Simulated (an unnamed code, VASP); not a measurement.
Two plane-wave programs on ZnCd5O6

```
CELL_PARAMETERS angstrom
3.34317 0.00000 0.00000
0.00000 3.34317 0.00000
0.00000 0.00000 14.02396
ATOMIC_POSITIONS crystal
Zn 0.50000 0.50000 0.50000
Cd 0.00000 0.00000 0.00000
Cd 0.50000 0.50000 0.17230
Cd 0.00000 0.00000 0.34102
Cd 0.00000 0.00000 0.65898
Cd 0.50000 0.50000 0.82770
O 0.00000 0.00000 0.17103
O 0.50000 0.50000 0.34794
O 0.00000 0.00000 0.50000
O 0.50000 0.50000 0.65206
O 0.00000 0.00000 0.82897
O 0.50000 0.50000 0.00000
```

Alike in both runs: functional PBE; k mesh 12 × 12 × 4; occupations gaussian, width 0.1 eV; no spin polarisation.

The unnamed code relaxed the structure, and its values are those at the end. VASP's run is a single point on that final structure, the one shown.

|  | VASP | unnamed code |
| --- | --- | --- |
| version | VASP 6.6.1 | unnamed code |
| potentials or method | VASP PAW PBE potentials, release 64 (Zn, Cd, O) | scalar-relativistic, plane waves, PAW |
| plane-wave cutoff (eV) | 520 | 420 |
| valence electrons in the cell | 108 | 148 |

```csv
,VASP,unnamed code,unnamed code less VASP
gap on the k mesh at the Fermi level (eV),none,none,-
pressure (GPa),1.2,0.0,-1.23
rms of the force components (eV/Å),0.013,0.002,-0.0110
```

A gap of «none» marks a metal or a gap that the smearing closes. With one functional, cell and mesh, what is left measures potentials, basis and numerics. VASP's potentials hold 108 valence electrons a cell and the unnamed code's 148, so a difference there can come from the potentials and not from the codes.

Run times:

- unnamed code: 20 s of wall time on 4 threads of an Intel Xeon 6975P-C (Granite Rapids), started by `dft run input.yaml --threads 4 --pin off --max-ram 8192MiB --backend cpu --events-out ev --progress --plain --runs-dir out`.

Each time is that of a single run on a shared host, so it is rough. The unnamed code's time covers its whole relaxation, of 2 steps. The unnamed code was a development build. These times show the scale of the cost.
